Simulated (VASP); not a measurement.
# SiPdRu5 (P4/mmm) in VASP: further runs

Runs on SiPdRu5. Level: PBE. Tasks: single point.

All numbers are computed with VASP 6.6.1; they aren't measurements. Logs are shortened: lines on timing, memory, paths and dates and some standing lists are left out, and cuts for length are marked.

## Step 1: The cell of the first run

It takes space group P4/mmm (No. 123, tetragonal). The conventional cell has a = 3.946 Å, b = 3.946 Å, c = 6.483 Å, α = 90.00°, β = 90.00°, γ = 90.00°. Within 3.3 Å of Si (site symmetry 4/mmm) lie 8 Ru at 2.42 Å and 2 Pd at 3.24 Å. Ru (site symmetry 2mm) has 2 Si at 2.42 Å and 7 Ru at 2.70 to 2.80 Å and 2 Pd at 2.70 Å within 3.2 Å. Ru (site symmetry 4/mmm) has 8 Ru at 2.70 Å and 4 Pd at 2.79 Å within 3.6 Å. Within 3.6 Å of Pd (site symmetry 4/mmm) lie 12 Ru at 2.70 to 2.79 Å and 2 Si at 3.24 Å.

The cell was built from a structure type or drawn by symmetry, and may not be a known phase.

## Step 2: Single point, PBE

INCAR

```
PREC = Accurate
ENCUT = 500
EDIFF = 1E-6
ISMEAR = 0
SIGMA = 0.2
LREAL = F
LASPH = T
NELM = 120
ALGO = Normal
ISIF = 2
LWAVE = F
LCHARG = F
GGA = PE
NBANDS = 51
GGA_COMPAT = F
```

KPOINTS

```
regular mesh
0
Gamma
  4 4 4
```

POSCAR

```
SiPdRu5
1.0
    3.9458397882      0.0000000000      0.0000000000
    0.0000000000      3.9458397882      0.0000000000
    0.0000000000      0.0000000000      6.4830119772
Si Ru Pd
1 5 1
Direct
    0.5000000000      0.5000000000      0.0000000000
    0.0000000000      0.5000000000      0.7838846620
    0.5000000000      0.0000000000      0.7838846620
    0.0000000000      0.5000000000      0.2161153380
    0.5000000000      0.0000000000      0.2161153380
    0.0000000000      0.0000000000      0.5000000000
    0.5000000000      0.5000000000      0.5000000000
```

Potentials or basis: VASP PAW PBE potentials, release 64 (Si, Ru_pv, Pd).

Started as:

```sh
> cat potpaw_PBE.64/Si/POTCAR potpaw_PBE.64/Ru_pv/POTCAR potpaw_PBE.64/Pd/POTCAR > POTCAR
> mpirun -np 1 vasp_std > vasp.out
```

OUTCAR:

```text
PREC = Accurate
   ENCUT = 500
   EDIFF = 1E-6
   ISMEAR = 0
   LREAL = F
   LASPH = T
   NELM = 120
   ISIF = 2
   GGA = PE

 ion  position               nearest neighbor table
   1  0.500  0.500  0.000-   2 2.42   3 2.42   4 2.42   5 2.42   3 2.42   5 2.42   2 2.42   4 2.42
                             7 3.24   7 3.24
   2  0.000  0.500  0.784-   1 2.42   1 2.42   7 2.70   6 2.70   6 2.70   7 2.70   3 2.79   3 2.79
                             3 2.79   3 2.79   4 2.80
   3  0.500  0.000  0.784-   1 2.42   1 2.42   7 2.70   6 2.70   7 2.70   6 2.70   2 2.79   2 2.79
                             2 2.79   2 2.79   5 2.80
   4  0.000  0.500  0.216-   1 2.42   1 2.42   7 2.70   6 2.70   6 2.70   7 2.70   5 2.79   5 2.79
                             5 2.79   5 2.79   2 2.80
   5  0.500  0.000  0.216-   1 2.42   1 2.42   7 2.70   6 2.70   7 2.70   6 2.70   4 2.79   4 2.79
                             4 2.79   4 2.79   3 2.80
   6  0.000  0.000  0.500-   2 2.70   3 2.70   4 2.70   5 2.70   2 2.70   4 2.70   3 2.70   5 2.70
                             7 2.79   7 2.79   7 2.79   7 2.79
   7  0.500  0.500  0.500-   2 2.70   3 2.70   4 2.70   5 2.70   3 2.70   5 2.70   2 2.70   4 2.70
                             6 2.79   6 2.79   6 2.79   6 2.79   1 3.24   1 3.24

  LATTYP: Found a simple tetragonal cell.
 ALAT       =     3.9458397882
 C/A-ratio  =     1.6429992917

  Lattice vectors:

 A1 = (   3.9458397882,   0.0000000000,   0.0000000000)
 A2 = (   0.0000000000,   3.9458397882,   0.0000000000)
 A3 = (   0.0000000000,   0.0000000000,   6.4830119772)

Analysis of symmetry for initial positions (statically):
=====================================================================
 Subroutine PRICEL returns:
 Original cell was already a primitive cell.

 Routine SETGRP: Setting up the symmetry group for a
 simple tetragonal supercell.

 Subroutine GETGRP returns: Found 16 space group operations
 (whereof 16 operations were pure point group operations)
 out of a pool of 16 trial point group operations.

The static configuration has the point symmetry D_4h.

Analysis of symmetry for dynamics (positions and initial velocities):
=====================================================================
 Subroutine PRICEL returns:
 Original cell was already a primitive cell.

 Routine SETGRP: Setting up the symmetry group for a
 simple tetragonal supercell.

 Subroutine GETGRP returns: Found 16 space group operations
 (whereof 16 operations were pure point group operations)
 out of a pool of 16 trial point group operations.

The dynamic configuration has the point symmetry D_4h.

 Subroutine INISYM returns: Found 16 space group operations
 (whereof 16 operations are pure point group operations),
 and found     1 'primitive' translations

----------------------------------------------------------------------------------------

                                     Primitive cell

  volume of cell :     100.9382

  direct lattice vectors                    reciprocal lattice vectors
     3.945839788  0.000000000  0.000000000     0.253431476  0.000000000  0.000000000
     0.000000000  3.945839788  0.000000000     0.000000000  0.253431476  0.000000000
     0.000000000  0.000000000  6.483011977     0.000000000  0.000000000  0.154249291

  length of vectors
     3.945839788  3.945839788  6.483011977     0.253431476  0.253431476  0.154249291

  position of ions in fractional coordinates (direct lattice)
     0.500000000  0.500000000  0.000000000
     0.000000000  0.500000000  0.783884662
     0.500000000  0.000000000  0.783884662
     0.000000000  0.500000000  0.216115338
     0.500000000  0.000000000  0.216115338
     0.000000000  0.000000000  0.500000000
     0.500000000  0.500000000  0.500000000

  ion indices of the primitive-cell ions
   primitive index   ion index
                 1           1
                 2           2
                 3           3
                 4           4
                 5           5
                 6           6
                 7           7

----------------------------------------------------------------------------------------

 KPOINTS: regular mesh

Automatic generation of k-mesh.
 Grid dimensions read from file:
 generate k-points for:    4    4    4

 Generating k-lattice:

  Cartesian coordinates                     Fractional coordinates (reciprocal lattice)
     0.063357869  0.000000000  0.000000000     0.250000000  0.000000000  0.000000000
     0.000000000  0.063357869  0.000000000     0.000000000  0.250000000  0.000000000
     0.000000000  0.000000000  0.038562323     0.000000000  0.000000000  0.250000000

  Length of vectors
     0.063357869  0.063357869  0.038562323

  Shift w.r.t. Gamma in fractional coordinates (k-lattice)
     0.000000000  0.000000000  0.000000000

 Subroutine IBZKPT returns following result:
 ===========================================

 Found     18 irreducible k-points:

 Following reciprocal coordinates:
            Coordinates               Weight
  0.000000  0.000000  0.000000      1.000000
  0.250000  0.000000  0.000000      4.000000
  0.500000  0.000000  0.000000      2.000000
  0.250000  0.250000  0.000000      4.000000
  0.500000  0.250000  0.000000      4.000000
  0.500000  0.500000  0.000000      1.000000
[... 10 lines left out ...]
  0.500000  0.250000  0.500000      4.000000
  0.500000  0.500000  0.500000      1.000000
   k-points           NKPTS =     18   k-points in BZ     NKDIM =     18   number of bands    NBANDS=     51
   number of dos      NEDOS =    301   number of ions     NIONS =      7
   total plane-waves  NPLWV =  43200
   dimension x,y,z NGX =    30 NGY =   30 NGZ =   48
   dimension x,y,z NGXF=    60 NGYF=   60 NGZF=   96
   ions per type =               1   5   1
   NGX,Y,Z   is equivalent  to a cutoff of  12.64, 12.64, 12.31 a.u.
   NGXF,Y,Z  is equivalent  to a cutoff of  25.28, 25.28, 24.62 a.u.
 SYSTEM =  unknown system
   PREC   = accura    normal or accurate (medium, high low for compatibility)
   ISTART =      0    job   : 0-new  1-cont  2-samecut
   ICHARG =      2    charge: 1-file 2-atom 10-const
   ISPIN  =      1    spin polarized calculation?
   LNONCOLLINEAR =      F non collinear calculations
   LSORBIT =      F    spin-orbit coupling
   LASPH  =      T    aspherical Exc in radial PAW
   ENCUT  =  500.0 eV  36.75 Ry    6.06 a.u.   7.19  7.19 11.82*2*pi/ulx,y,z
   NELM   =    120;   NELMIN=  2; NELMDL= -5     # of ELM steps
   EDIFF  = 0.1E-05   stopping-criterion for ELM
   LREAL  =      F    real-space projection
   EDIFFG = 0.1E-04   stopping-criterion for IOM
   NSW    =      0    number of steps for IOM
   IBRION =     -1    ionic relax: 0-MD 1-quasi-New 2-CG
   NFREE  =      0    steps in history (QN), initial steepest desc. (CG)
   ISIF   =      2    stress and relaxation
   ISYM   =      2    0-nonsym 1-usesym 2-fastsym
   POTIM  = 0.5000    time-step for ionic-motion
   TEBEG  =    0.0;   TEEND  =   0.0 temperature during run
   PSTRESS=    0.0 pullay stress
   NELECT =      84.0000    total number of electrons
   NUPDOWN=      -1.0000    fix difference up-down
   EMIN   =  10.00;   EMAX   =-10.00  energy-range for DOS
   EFERMI =   0.00;   METHOD = LEGACY
   ISMEAR =     0;   SIGMA  =   0.20  broadening in eV -4-tet -1-fermi 0-gaus
   EFERMI_NEDOS =   21; number of points for ismear=-14 and -15
   IALGO  =     38    algorithm
   IMIX   =      4    mixing-type and parameters
     AMIX     =   0.40;   BMIX     =  1.00
     AMIX_MAG =   1.60;   BMIX_MAG =  1.00
  volume/ion in A,a.u.               =      14.42        97.31
  Fermi-wavevector in a.u.,A,eV,Ry     =   1.539865  2.909923 32.261926  2.371185
  Thomas-Fermi vector in A             =   2.646033
   LORBIT       =      0    0 simple, 1 ext, 2 COOP (PROOUT), +10 PAW based schemes
   GGA     = PE    functional components
   LHFCALC =     F    Hartree Fock is set to
   AEXX    =    0.0000 exact exchange contribution
   IVDW    =     0    specifies the selected vdW correction
   LEPSILON=     F    determine dielectric tensor
   LRPA    =     F    only Hartree local field effects (RPA)
 non-spin polarized calculation
 Gauss-broadening in eV      SIGMA  =   0.20
  energy-cutoff  :      500.00
  volume of cell :      100.94
 maximum number of plane-waves:      2584
 NGX is ok and might be reduce to    30
   NGX = 15   NGY = 15   NGZ = 23

 number of electron      83.9999969 magnetization

 Free energy of the ion-electron system (eV)
  ---------------------------------------------------
  ext. energy  EPLUGINS =         0.00000000
  ---------------------------------------------------
  free energy    TOTEN  =       -56.31440589 eV

  energy without entropy =      -56.15725569  energy(sigma->0) =      -56.23583079

 E-fermi :  11.1566     XC(G=0): -13.2267

 val. band max:       11.1558032222   @ k =   0.5000   0.0000   0.2500
 cond. band min:      11.1587907823   @ k =   0.5000   0.0000   0.5000
 fundamental gap:      0.0029875601
 Fermi energy:        11.1566377608

 k-point     1 :       0.0000    0.0000    0.0000
  band No.  band energies     occupation
      1     -32.0284      2.00000
      2     -31.9148      2.00000
      3     -31.9148      2.00000
      4     -31.6014      2.00000
      5     -31.5758      2.00000
      6     -31.5758      2.00000
[... 43 lines left out ...]
     50      13.0581      0.00000
     51      16.8655      0.00000

 k-point     2 :       0.2500    0.0000    0.0000
  band No.  band energies     occupation
      1     -32.0396      2.00000
      2     -31.9309      2.00000
      3     -31.9054      2.00000
      4     -31.5776      2.00000
      5     -31.5425      2.00000
      6     -31.5291      2.00000
[... 43 lines left out ...]
     50      15.0415      0.00000
     51      16.3812      0.00000

 k-point     3 :       0.5000    0.0000    0.0000
  band No.  band energies     occupation
      1     -32.0489      2.00000
      2     -31.9483      2.00000
      3     -31.8964      2.00000
      4     -31.5532      2.00000
      5     -31.4920      2.00000
      6     -31.4687      2.00000
[... 43 lines left out ...]
     50      14.2429      0.00000
     51      14.4137      0.00000
[... 703 lines left out ...]
 k-point    17 :       0.5000    0.2500    0.5000
  band No.  band energies     occupation
      1     -32.0827      2.00000
      2     -31.9176      2.00000
      3     -31.9065      2.00000
      4     -31.6312      2.00000
      5     -31.6049      2.00000
      6     -31.5458      2.00000
[... 43 lines left out ...]
     50      14.5295      0.00000
     51      15.8413      0.00000

 k-point    18 :       0.5000    0.5000    0.5000
  band No.  band energies     occupation
      1     -32.1073      2.00000
      2     -31.9143      2.00000
      3     -31.9143      2.00000
      4     -31.6962      2.00000
      5     -31.6704      2.00000
      6     -31.5615      2.00000
[... 43 lines left out ...]
     50      13.8801      0.00000
     51      14.2131      0.00000

------------------------ aborting loop because EDIFF is reached ----------------------------------------

  FORCE on cell =-STRESS in cart. coord.  units (eV):
  Direction    XX          YY          ZZ          XY          YZ          ZX
  --------------------------------------------------------------------------------------
  -------------------------------------------------------------------------------------
  Total       -0.2148637     -0.2148637      0.4389055      0.0000000      0.0000000      0.0000000
  in kB       -3.4104996     -3.4104996      6.9666807      0.0000000      0.0000000      0.0000000
  external PRESSURE =       0.0485605 kB  Pullay stress =       0.0000000 kB

 VOLUME and BASIS-vectors are now :
 -----------------------------------------------------------------------------
  energy-cutoff  :      500.00
  volume of cell :      100.94
      direct lattice vectors                 reciprocal lattice vectors
     3.945839788  0.000000000  0.000000000     0.253431476  0.000000000  0.000000000
     0.000000000  3.945839788  0.000000000     0.000000000  0.253431476  0.000000000
     0.000000000  0.000000000  6.483011977     0.000000000  0.000000000  0.154249291

 POSITION                                       TOTAL-FORCE (eV/Angst)
 -----------------------------------------------------------------------------------
      1.97292      1.97292      0.00000         0.000000      0.000000      0.000000
      0.00000      1.97292      5.08193        -0.000000     -0.000000     -0.017807
      1.97292      0.00000      5.08193         0.000000      0.000000     -0.017807
      0.00000      1.97292      1.40108         0.000000     -0.000000      0.017807
      1.97292      0.00000      1.40108         0.000000      0.000000      0.017807
      0.00000      0.00000      3.24151         0.000000      0.000000      0.000000
      1.97292      1.97292      3.24151         0.000000      0.000000      0.000000
 -----------------------------------------------------------------------------------
    total drift:                                0.000000     -0.000000     -0.000000

  FREE ENERGIE OF THE ION-ELECTRON SYSTEM (eV)
  ---------------------------------------------------
  free  energy   TOTEN  =       -56.3144058898 eV

  energy  without entropy=      -56.1572556949  energy(sigma->0) =      -56.23583079
```

Run time: 2.2 min. Hardware: 1 thread of Intel Xeon 8259CL, shared host; peak memory 0.24 GiB.

Results:

| Item | Value |
| --- | --- |
| Free energy | -56.3144 eV |
| Pressure | 0.0 GPa |
| Largest force | 0.018 eV/Å |
| Band gap on the k mesh | zero (bands 42 and 43 overlap by 1.34 eV) |

Forces in eV/Å, atoms in the order of the input:
```
Si   0.000  0.000  0.000
Ru   0.000  0.000 -0.018
Ru   0.000  0.000 -0.018
Ru   0.000  0.000  0.018
Ru   0.000  0.000  0.018
Ru   0.000  0.000  0.000
Pd   0.000  0.000  0.000
```

Caveat: the k points lie up to 0.40 Å⁻¹ apart, too coarse for converged energies and pressures of a metal.

## Step 3: Single point, PBE

INCAR

```
SYSTEM = SiPdRu5
ALGO = Normal
EDIFF = 1E-6
ENCUT = 500
GGA = PE
GGA_COMPAT = .False.
ISIF = 2
ISMEAR = 0
LASPH = .True.
LCHARG = .False.
LREAL = .False.
LWAVE = .False.
NBANDS = 51
NELM = 120
PREC = Accurate
SIGMA = 0.1
```

KPOINTS

```
k-points
0
Gamma
  4 4 4
  0 0 0
```

POSCAR

```
SiPdRu5
1.0
    3.9333548721      0.0000000000      0.0000000000
    0.0000000000      3.9333548721      0.0000000000
    0.0000000000      0.0000000000      6.5230399181
Si Ru Pd
1 5 1
Direct
    0.0000000000      0.0000000000      0.5000000000
    0.5000000000      0.5000000000      0.0000000000
    0.5000000000      0.0000000000      0.2842204790
    0.0000000000      0.5000000000      0.2842204790
    0.5000000000      0.0000000000      0.7157795210
    0.0000000000      0.5000000000      0.7157795210
    0.0000000000      0.0000000000      0.0000000000
```

Potentials or basis: VASP PAW PBE potentials, release 64 (Si, Ru_pv, Pd).

Started as:

```sh
> cat potpaw_PBE.64/Si/POTCAR potpaw_PBE.64/Ru_pv/POTCAR potpaw_PBE.64/Pd/POTCAR > POTCAR
> mpirun -np 1 vasp_std > vasp.out
```

Run time: 2 min. Hardware: 1 thread of Intel Xeon 8259CL, shared host; peak memory 0.24 GiB.

The run converged. Its results:

```yaml
Free_energy: -56.2594 eV
Pressure: -0.2 GPa
Largest_force: 0.079 eV/Å
Band_gap_on_the_k_mesh: zero (bands 42 and 43 overlap by 1.34 eV)
```

Forces on the atoms (eV/Å):
```
Si   0.000  0.000  0.000
Ru   0.000  0.000  0.000
Ru   0.000  0.000 -0.079
Ru   0.000  0.000 -0.079
Ru   0.000  0.000  0.079
Ru   0.000  0.000  0.079
Pd   0.000  0.000  0.000
```

Stress tensor (GPa, compression positive):
```
-0.08  0.00  0.00
 0.00 -0.08  0.00
 0.00  0.00 -0.35
```

Levels at points of the mesh, in eV from the Fermi level:
```
           k point  band 39  band 40  band 41  band 42  band 43  band 44  band 45  band 46
(0.00, 0.00, 0.00)     0.20     0.45     0.45     0.57     0.77     0.82     1.32     1.32
(0.50, 0.00, 0.00)    -1.16    -1.16    -0.77    -0.59    -0.57    -0.49    -0.33     0.24
(0.50, 0.50, 0.00)    -0.49    -0.03     0.26     0.26     0.26     0.40     0.40     0.87
(0.00, 0.00, 0.50)     0.33     0.44     0.46     0.46     0.46     0.85     1.03     1.59
(0.50, 0.00, 0.50)    -1.30    -0.71    -0.63    -0.55    -0.52    -0.18    -0.02     0.54
(0.50, 0.50, 0.50)    -1.18    -1.17    -0.46    -0.41     0.37     0.37     0.41     0.59
```

Caveat: the k points lie up to 0.40 Å⁻¹ apart, too coarse for converged energies and pressures of a metal.
